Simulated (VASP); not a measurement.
A run of VASP 6.6.1:

Contents of INCAR:

```
SYSTEM = GaB2
PREC = Accurate
ENCUT = 500
EDIFF = 1E-6
ISMEAR = 0
SIGMA = 0.1
LREAL = .FALSE.
LASPH = .TRUE.
NELM = 120
ALGO = Normal
ISIF = 2
LWAVE = .FALSE.
LCHARG = .FALSE.
GGA = PE
NBANDS = 16
GGA_COMPAT = .FALSE.
```

Contents of KPOINTS:

```
regular mesh
0
G
  6 6 6
  0 0 0
```

File POSCAR:

```
GaB2
1.0
    1.5546979900      0.8976053100      3.9871245600
   -1.5546979900      0.8976053100      3.9871245600
    0.0000000000     -1.7952106100      3.9871245600
Ga B
1 2
Direct
    0.0000000000      0.0000000000      0.0000000000
    0.4160641100      0.4160641100      0.4160641100
    0.5839358900      0.5839358900      0.5839358900
```

Potentials or basis: VASP PAW PBE potentials, release 64 (Ga_d, B).

Command:

```sh
$ cat potpaw_PBE.64/Ga_d/POTCAR potpaw_PBE.64/B/POTCAR > POTCAR
$ mpirun -np 1 vasp_std > vasp.out
```

Hardware: 1 thread of Intel Xeon 8481C, on a shared host.

Task: How long does it take, and how much memory?

Result: Wall time 27 s on 1 thread of Intel Xeon 8481C (shared host), peak memory 0.18 GiB. Counts: scf iterations 12, k points 32.
